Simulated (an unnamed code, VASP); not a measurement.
## PPt: VASP beside the unnamed code

File INCAR:

```
ALGO = Normal ; EDIFF = 1E-6
ENCUT = 520 ; GGA = PS
ISIF = 2 ; ISMEAR = 0
LASPH = True ; LCHARG = False
LREAL = False ; LWAVE = False
NBANDS = 23 ; NELM = 80
PREC = Accurate ; SIGMA = 0.05
```

Contents of KPOINTS:

```
k-points
0
Gamma
  10 10 6
```

Contents of POSCAR:

```
PPt
1.0
    3.5855600992      0.0000000000      0.0000000000
   -1.7927800496      3.1051861327      0.0000000000
    0.0000000000      0.0000000000      6.6172196563
Pt P
2 2
Direct
    0.6666666667      0.3333333333      0.0197241469
    0.3333333333      0.6666666667      0.4894999726
    0.6666666667      0.3333333333      0.6357000274
    0.3333333333      0.6666666667      0.1357000274
```

Input for the unnamed code:

```yaml
crystal:
  lattice:
    - [3.5855600992, 0.0, 0.0]
    - [-1.7927800496, 3.1051861327, 0.0]
    - [0.0, 0.0, 6.6172196563]
  atoms:
    - { symbol: Pt, position: [0.6666666667, 0.3333333333, 0.0197241469] }
    - { symbol: Pt, position: [0.3333333333, 0.6666666667, 0.4894999726] }
    - { symbol: P, position: [0.6666666667, 0.3333333333, 0.6357000274] }
    - { symbol: P, position: [0.3333333333, 0.6666666667, 0.1357000274] }
basis:
  ecutwfc: 420
  ecutrho_ratio: 4
kpoints:
  mp_grid: { grid: [10, 10, 6] }
hamiltonian:
  xc: pbesol
scf:
  occupations: { method: gaussian, width: 0.05 }
output:
  forces: true
  stress: true
  eigenvalues: true
  write_density: true
  write_potential: true
  elf: true
  volumetric_format: npy
```

Alike in both runs: task single point; functional PBEsol; k mesh 10 × 10 × 6; occupations gaussian, width 0.05 eV; no spin polarisation.

|  | VASP | unnamed code |
| --- | --- | --- |
| version | VASP 6.6.1 | unnamed code |
| potentials or method | VASP PAW PBE potentials, release 64 (Pt, P), cutoff 520 eV | scalar-relativistic, plane waves, PAW |
| valence electrons in the cell | 30 | 46 |

|  | VASP | unnamed code | unnamed code less VASP |
| --- | --- | --- | --- |
| gap on the k mesh at the Fermi level (eV) | none | none | - |
| pressure (GPa) | 3.5 | 3.5 | -0.04 |
| traceless stress, the component that is largest in VASP (GPa) | -4.86 | -4.79 | +0.061 |
| rms of the force components (eV/Å) | 0.772 | 0.761 | -0.0114 |

VASP's potentials were made for PBE, not for PBEsol. Atom by atom the forces differ by 0.012 eV/Å (rms over components). A gap of «none» marks a metal or a gap that the smearing closes. With one functional, cell and mesh, what is left measures potentials, basis and numerics. VASP's potentials hold 30 valence electrons a cell and the unnamed code's 46, so a difference there can come from the potentials and not from the codes.

Spin-orbit coupling is off throughout.

Time and hardware:

|  | VASP | unnamed code |
| --- | --- | --- |
| wall time | not given | 8 s |
| run on | 1 core | 4 threads |
| processor | Intel Xeon 8259CL | Arm Neoverse N1 |
| launch command | `mpirun -np 1 vasp_std > vasp.out` | `dft run input.yaml --threads 4 --pin off --max-ram 4096MiB --backend cpu --events-out ev --progress --plain --runs-dir out` |

Each time is that of a single run on a shared host, so it is rough. A time includes anything else that the run computed. The unnamed code was a development build.
